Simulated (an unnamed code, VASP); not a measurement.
# Two plane-wave programs on RbNa3Te2

Contents of INCAR:

```
  ALGO = Normal
  EDIFF = 1E-6
  ENCUT = 520
  GGA = PE
  ISIF = 2
  ISMEAR = 0
  LASPH = True
  LCHARG = False
  LREAL = False
  LWAVE = False
  NBANDS = 30
  NELM = 60
  PREC = Accurate
  SIGMA = 0.02
```

Contents of KPOINTS:

```
k-points
0
Gamma
  6 6 4
```

POSCAR

```
RbNa3Te2
1.0
    5.2553253354      0.0000000000      0.0000000000
   -2.6276626677      4.5512452456      0.0000000000
    0.0000000000      0.0000000000      8.6270922240
Rb Na Te
1 3 2
Direct
    0.0000000000      0.0000000000      0.0000000000
    0.3333333333      0.6666666667      0.3406227343
    0.6666666667      0.3333333333      0.6593772657
    0.0000000000      0.0000000000      0.5000000000
    0.3333333333      0.6666666667      0.7158102127
    0.6666666667      0.3333333333      0.2841897873
```

Input for the unnamed code:

```yaml
crystal:
  lattice:
    - [5.2553253354, 0.0, 0.0]
    - [-2.6276626677, 4.5512452456, 0.0]
    - [0.0, 0.0, 8.627092224]
  atoms:
    - { symbol: Rb, position: [0.0, 0.0, 0.0] }
    - { symbol: Na, position: [0.3333333333, 0.6666666667, 0.3406227343] }
    - { symbol: Na, position: [0.6666666667, 0.3333333333, 0.6593772657] }
    - { symbol: Na, position: [0.0, 0.0, 0.5] }
    - { symbol: Te, position: [0.3333333333, 0.6666666667, 0.7158102127] }
    - { symbol: Te, position: [0.6666666667, 0.3333333333, 0.2841897873] }
basis:
  ecutwfc: 420
kpoints:
  mp_grid: { grid: [6, 6, 4] }
  band_path:
    path:
      - [[0.0, 0.0, 0.0], [0.5, 0.0, 0.0], [0.33333333, 0.33333333, 0.0], [0.0, 0.0, 0.0], [0.0, 0.0, 0.5], [0.5, 0.0, 0.5], [0.33333333, 0.33333333, 0.5], [0.0, 0.0, 0.5]]
      - [[0.5, 0.0, 0.5], [0.5, 0.0, 0.0]]
      - [[0.33333333, 0.33333333, 0.5], [0.33333333, 0.33333333, 0.0]]
    npoints: 14
hamiltonian:
  xc: pbe
scf:
  occupations: { method: gaussian, width: 0.02 }
  n_extra_bands: 15
output:
  forces: true
  stress: true
  eigenvalues: true
  populations: true
  dos: { projected: true, de: 0.02, nscf_kmesh: { grid: [9, 9, 6] } }
  bader: true
  write_density: true
  write_potential: true
  elf: true
  volumetric_format: npy
```

Alike in both runs: task single point; functional PBE; k mesh 6 × 6 × 4; occupations gaussian, width 0.02 eV; no spin polarisation.

|  | VASP | unnamed code |
| --- | --- | --- |
| version | VASP 6.6.1 | unnamed code |
| potentials or method | VASP PAW PBE potentials, release 64 (Rb_sv, Na_pv, Te) | scalar-relativistic, plane waves, PAW |
| plane-wave cutoff (eV) | 520 | 420 |
| valence electrons in the cell | 42 | 68 |

|  | VASP | unnamed code | unnamed code less VASP |
| --- | --- | --- | --- |
| gap on the k mesh at the Fermi level (eV) | 1.69 | 1.69 | +0.003 |
| least direct gap on the mesh (eV) | 1.69 | 1.69 | +0.003 |
| pressure (GPa) | 0.0 | 0.0 | -0.03 |

VASP's potentials hold 42 valence electrons a cell and the unnamed code's 68, so a difference there can come from the potentials and not from the codes.

Neither program's run includes spin-orbit coupling.

Cost of the runs:

- unnamed code: 110 s of wall time on 1 thread of an Intel Xeon Platinum 8259CL (Skylake/Cascade Lake), started by `dft run input.yaml --threads 1 --pin off --max-ram 2560MiB --backend cpu --events-out ev --progress --plain --runs-dir out`.

Each run was timed once on a host shared with other jobs, which can slow it. A run may also have computed things that aren't shown. The unnamed code was a development build.
